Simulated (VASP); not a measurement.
# BAs (F-43m) in VASP: a series of runs

The runs below take BAs through single point, relaxation of cell and atoms, with PBE.

All numbers are computed with VASP 6.6.1; they aren't measurements. Logs are shortened: lines on timing, memory, paths and dates and some standing lists are left out, and cuts for length are marked.

### 1 The cell of the first run

It takes space group F-43m (No. 216, cubic). The conventional cell has a = 4.743 Å, b = 4.743 Å, c = 4.743 Å, α = 90.00°, β = 90.00°, γ = 90.00°. B (site symmetry -43m) has 4 As at 2.05 Å within 2.7 Å. As (site symmetry -43m) has 4 B at 2.05 Å within 2.7 Å.

### 2 Single point, PBE, collinear spin, zero start

The input, INCAR:

```
SYSTEM = BAs
PREC = Accurate
ENCUT = 520
EDIFF = 1E-6
ISMEAR = 0
SIGMA = 0.01
LREAL = .False.
LASPH = .True.
NELM = 150
ALGO = Normal
ISIF = 2
LWAVE = .False.
LCHARG = .True.
ISPIN = 2
MAGMOM = 0 0
LORBIT = 11
GGA = PE
LELF = .True.
LVHAR = .True.
NBANDS = 15
```

The input, KPOINTS:

```
regular mesh
0
Gamma
  10 10 10
  0 0 0
```

The input, POSCAR:

```
BAs
1.0
    0.0000000000      2.3713072074      2.3713072074
    2.3713072074      0.0000000000      2.3713072074
    2.3713072074      2.3713072074      0.0000000000
B As
1 1
Direct
    0.0000000000      0.0000000000      0.0000000000
    0.7500000000      0.7500000000      0.7500000000
```

Potentials or basis: VASP PAW PBE potentials, release 64 (B, As).

The run is started by

```console
> cat potpaw_PBE.64/B/POTCAR potpaw_PBE.64/As/POTCAR > POTCAR
> mpirun -np 1 vasp_std > vasp.out
```

OUTCAR:

```text
SYSTEM = BAs
   PREC = Accurate
   ENCUT = 520
   EDIFF = 1E-6
   ISMEAR = 0
   LREAL = .False.
   LASPH = .True.
   NELM = 150
   ISIF = 2
   ISPIN = 2
   LORBIT = 11
   GGA = PE

 ion  position               nearest neighbor table
   1  0.000  0.000  0.000-   2 2.05   2 2.05   2 2.05   2 2.05
   2  0.750  0.750  0.750-   1 2.05   1 2.05   1 2.05   1 2.05

  LATTYP: Found a face centered cubic cell.
 ALAT       =     4.7426144148

  Lattice vectors:

 A1 = (   0.0000000000,   2.3713072074,   2.3713072074)
 A2 = (   2.3713072074,   0.0000000000,   2.3713072074)
 A3 = (   2.3713072074,   2.3713072074,   0.0000000000)

Analysis of symmetry for initial positions (statically):
=====================================================================
 Subroutine PRICEL returns:
 Original cell was already a primitive cell.

 Routine SETGRP: Setting up the symmetry group for a
 face centered cubic supercell.

 Subroutine GETGRP returns: Found 24 space group operations
 (whereof 24 operations were pure point group operations)
 out of a pool of 48 trial point group operations.

The static configuration has the point symmetry T_d .

Analysis of symmetry for dynamics (positions and initial velocities):
=====================================================================
 Subroutine PRICEL returns:
 Original cell was already a primitive cell.

 Routine SETGRP: Setting up the symmetry group for a
 face centered cubic supercell.

 Subroutine GETGRP returns: Found 24 space group operations
 (whereof 24 operations were pure point group operations)
 out of a pool of 48 trial point group operations.

The dynamic configuration has the point symmetry T_d .

Analysis of structural, dynamic, and magnetic symmetry:
=====================================================================
 Subroutine PRICEL returns:
 Original cell was already a primitive cell.

 Routine SETGRP: Setting up the symmetry group for a
 face centered cubic supercell.

 Subroutine GETGRP returns: Found 24 space group operations
 (whereof 24 operations were pure point group operations)
 out of a pool of 48 trial point group operations.

The overall configuration has the point symmetry T_d .

 Subroutine INISYM returns: Found 24 space group operations
 (whereof 24 operations are pure point group operations),
 and found     1 'primitive' translations

----------------------------------------------------------------------------------------

                                     Primitive cell

  volume of cell :      26.6682

  direct lattice vectors                    reciprocal lattice vectors
     0.000000000  2.371307207  2.371307207    -0.210854165  0.210854165  0.210854165
     2.371307207  0.000000000  2.371307207     0.210854165 -0.210854165  0.210854165
     2.371307207  2.371307207  0.000000000     0.210854165  0.210854165 -0.210854165

[... 134 lines left out ...]
 E-fermi :   6.5050     XC(G=0): -10.6792

 val. band max:        6.3670998995   @ k =   0.0000   0.0000   0.0000
 cond. band min:       7.5197125597   @ k =   0.4000   0.4000   0.0000
 fundamental gap:      1.1526126602
 Fermi energy:         6.5049572166

 spin component 1

 k-point     1 :       0.0000    0.0000    0.0000
  band No.  band energies     occupation
      1      -9.2339      1.00000
      2       6.3671      1.00000
      3       6.3671      1.00000
      4       6.3671      1.00000
      5       9.6714      0.00000
      6       9.6714      0.00000
      7       9.6714      0.00000
      8      11.3312      0.00000
      9      16.0550      0.00000
     10      19.4063      0.00000
     11      19.4063      0.00000
     12      20.8139      0.00000
     13      20.8139      0.00000
     14      20.8139      0.00000
[... 403 lines left out ...]
      4       2.8016      1.00000
      5       8.0514      0.00000
      6       9.7688      0.00000
      7      15.3589      0.00000
      8      15.5787      0.00000
      9      18.6105      0.00000
     10      22.3814      0.00000
     11      22.4643      0.00000
     12      25.3110      0.00000
     13      25.7309      0.00000
     14      27.2534      0.00000
     15      27.6130      0.00000

 [... further k-points ...]

 spin component 2

 k-point     1 :       0.0000    0.0000    0.0000
  band No.  band energies     occupation
      1      -9.2339      1.00000
      2       6.3671      1.00000
      3       6.3671      1.00000
      4       6.3671      1.00000
      5       9.6714      0.00000
      6       9.6714      0.00000
      7       9.6714      0.00000
      8      11.3312      0.00000
      9      16.0550      0.00000
     10      19.4063      0.00000
     11      19.4063      0.00000
     12      20.8139      0.00000
     13      20.8139      0.00000
     14      20.8139      0.00000
[... 403 lines left out ...]
      4       2.8016      1.00000
      5       8.0514      0.00000
      6       9.7688      0.00000
      7      15.3589      0.00000
      8      15.5787      0.00000
      9      18.6105      0.00000
     10      22.3814      0.00000
     11      22.4643      0.00000
     12      25.3110      0.00000
     13      25.7309      0.00000
     14      27.2534      0.00000
     15      27.6130      0.00000

 [... further k-points ...]
[... 5 lines left out ...]
  --------------------------------------------------------------------------------------
  -------------------------------------------------------------------------------------
  Total        1.1242640      1.1242640      1.1242640     -0.0000000      0.0000000      0.0000000
  in kB       67.5437932     67.5437932     67.5437932     -0.0000000      0.0000000      0.0000000
  external PRESSURE =      67.5437932 kB  Pullay stress =       0.0000000 kB

 VOLUME and BASIS-vectors are now :
 -----------------------------------------------------------------------------
  energy-cutoff  :      520.00
  volume of cell :       26.67
      direct lattice vectors                 reciprocal lattice vectors
     0.000000000  2.371307207  2.371307207    -0.210854165  0.210854165  0.210854165
     2.371307207  0.000000000  2.371307207     0.210854165 -0.210854165  0.210854165
     2.371307207  2.371307207  0.000000000     0.210854165  0.210854165 -0.210854165

 POSITION                                       TOTAL-FORCE (eV/Angst)
 -----------------------------------------------------------------------------------
      0.00000      0.00000      0.00000         0.000000      0.000000      0.000000
      3.55696      3.55696      3.55696        -0.000000     -0.000000     -0.000000
 -----------------------------------------------------------------------------------
    total drift:                                0.000000      0.000000      0.000000

  FREE ENERGIE OF THE ION-ELECTRON SYSTEM (eV)
  ---------------------------------------------------
  free  energy   TOTEN  =       -11.3878409867 eV

  energy  without entropy=      -11.3878409867  energy(sigma->0) =      -11.38784099

 total charge

# of ion       s       p       d       tot
------------------------------------------
    1        0.663   1.204   0.000   1.867
    2        1.172   1.680   0.093   2.945
--------------------------------------------------
tot          1.835   2.885   0.093   4.813

 magnetization (x)

# of ion       s       p       d       tot
------------------------------------------
    1       -0.000  -0.000   0.000  -0.000
    2       -0.000   0.000   0.000   0.000
--------------------------------------------------
tot         -0.000  -0.000   0.000  -0.000
```

OSZICAR:

```text
N       E                     dE             d eps       ncg     rms          rms(c)
DAV:   1     0.122861936951E+02    0.12286E+02   -0.36189E+03  2820   0.472E+02
DAV:   2    -0.114090002594E+02   -0.23695E+02   -0.22623E+02  3714   0.942E+01
DAV:   3    -0.120691183176E+02   -0.66012E+00   -0.65915E+00  3464   0.131E+01
DAV:   4    -0.120702363911E+02   -0.11181E-02   -0.11181E-02  3345   0.640E-01
DAV:   5    -0.120702377405E+02   -0.13493E-05   -0.13492E-05  3604   0.222E-02    0.509E+00
DAV:   6    -0.114601107232E+02    0.61013E+00   -0.15126E+00  3352   0.388E+00    0.242E+00
DAV:   7    -0.113942171891E+02    0.65894E-01   -0.18689E-01  3548   0.164E+00    0.103E+00
DAV:   8    -0.113873806288E+02    0.68366E-02   -0.17184E-02  3387   0.617E-01    0.971E-02
DAV:   9    -0.113877550250E+02   -0.37440E-03   -0.81665E-04  3233   0.130E-01    0.513E-02
DAV:  10    -0.113878405441E+02   -0.85519E-04   -0.11837E-04  3366   0.526E-02    0.114E-02
DAV:  11    -0.113878409867E+02   -0.44255E-06   -0.35967E-06  3464   0.800E-03
   1 F= -.11387841E+02 E0= -.11387841E+02  d E =-.490827E-87  mag=     0.0000
```

stdout:

```text
POSCAR found type information on POSCAR B As
 POSCAR found :  2 types and       2 ions
 scaLAPACK will be used
 LDA part: xc-table for (Slater+PW92), standard interpolation
 POSCAR, INCAR and KPOINTS ok, starting setup
 FFT: planning ... GRIDC
 FFT: planning ... GRID_SOFT
 FFT: planning ... GRID
 WAVECAR not read
 entering main loop
```

It took 16 s on 1 thread of Intel Xeon 6975P-C (Granite Rapids), shared host; peak memory 0.18 GiB.

Results:

| Item | Value |
| --- | --- |
| Free energy | -11.3878 eV |
| Pressure | 6.8 GPa |
| Band gap on the k mesh | 1.15 eV, indirect (least direct gap 3.30 eV) |
| Net moment | 0.00 μB per cell |
| Valence electrons inside the program's atomic spheres | B 1.87; As 2.94 |

A k mesh can miss the band edges. A hybrid or GW would open this gap; PBE tends to underestimate it.

### 3 Relaxation of cell and atoms, PBE, target pressure 6 GPa, at which the enthalpy is minimised

This run uses another cell than the first one, of 13.90 Å³/atom, 1.043 times its volume.

The input, INCAR:

```
  ALGO = Normal
  EDIFF = 1E-6
  EDIFFG = -0.001
  ENCUT = 600
  GGA = PE
  IBRION = 2
  ISIF = 3
  ISMEAR = 0
  LASPH = T
  LCHARG = F
  LREAL = F
  LWAVE = F
  NELM = 80
  NSW = 80
  PREC = Accurate
  PSTRESS = 60.0
  SIGMA = 0.01
```

The input, KPOINTS:

```
k-points
0
Gamma
  10 10 10
```

The input, POSCAR:

```
BAs
1.0
    0.0000000000      2.4046443035      2.4046443035
    2.4046443035      0.0000000000      2.4046443035
    2.4046443035      2.4046443035      0.0000000000
B As
1 1
Direct
    0.0000000000      0.0000000000      0.0000000000
    0.7500000000      0.7500000000      0.7500000000
```

Potentials or basis: VASP PAW PBE potentials, release 64 (B, As).

The run is started by

```console
> cat potpaw_PBE.64/B/POTCAR potpaw_PBE.64/As/POTCAR > POTCAR
> mpirun -np 1 vasp_std > vasp.out
```

It took 18 s on 1 thread of Intel Xeon 6975P-C (Granite Rapids), shared host; peak memory 0.17 GiB.

It converged, with:

```
Free energy                                            : -11.3938 eV
Relaxed volume                                         : 13.39 Å³/atom
Relaxed cell                                           : a = 3.359 Å, b = 3.359 Å, c = 3.359 Å, α = 60.00°, β = 60.00°, γ = 60.00°
Space group after relaxing (to 0.05 Å)                 : F-43m (No. 216)
Energy change on relaxing (the enthalpy is what falls) : +10.2 meV/atom
Ionic steps                                            : 7
Pressure after relaxing                                : 6.0 GPa
Band gap on the k mesh                                 : 1.16 eV, indirect (least direct gap 3.30 eV)
```

The path:
| step | energy change (eV) | largest force (eV/Å) | pressure (GPa) | volume (Å³) |
| --- | --- | --- | --- | --- |
| 1 | 0.0000 | 0.0000 | 0.59 | 27.81 |
| 2 | 0.0647 | 0.0000 | 11.25 | 25.96 |
| 3 | 0.0203 | 0.0000 | 5.99 | 26.79 |
| 4 | 0.0210 | 0.0000 | 6.10 | 26.77 |
| 5 | 0.0199 | 0.0000 | 5.94 | 26.80 |
| 6 | 0.0203 | 0.0000 | 5.97 | 26.79 |
| 7 | 0.0205 | 0.0000 | 6.01 | 26.79 |

Final structure:
```
B As
1.0
     0.00000    2.37484    2.37484
     2.37484    0.00000    2.37484
     2.37484    2.37484    0.00000
B As
1 1
Direct
  0.00000 0.00000 0.00000
  0.75000 0.75000 0.75000
```

Levels at points of the mesh, in eV from the valence-band top:
| k point | band 1 | band 2 | band 3 | band 4 | band 5 | band 6 | band 7 | band 8 |
| --- | --- | --- | --- | --- | --- | --- | --- | --- |
| (0.00, 0.00, 0.00) | -15.56 | 0.00 | 0.00 | 0.00 | 3.30 | 3.30 | 3.30 | 4.91 |
| (0.50, 0.00, 0.00) | -12.62 | -8.92 | -1.85 | -1.85 | 2.79 | 4.80 | 4.80 | 8.90 |
| (0.50, 0.50, 0.00) | -11.28 | -8.63 | -4.15 | -4.15 | 1.40 | 1.43 | 11.53 | 11.53 |

Caveat: the cell is relaxed towards a set pressure, so the enthalpy falls and the energy may rise. Expect the measured gap to be larger: semilocal functionals such as PBE lack the derivative discontinuity.

[end of part 1 of 2]
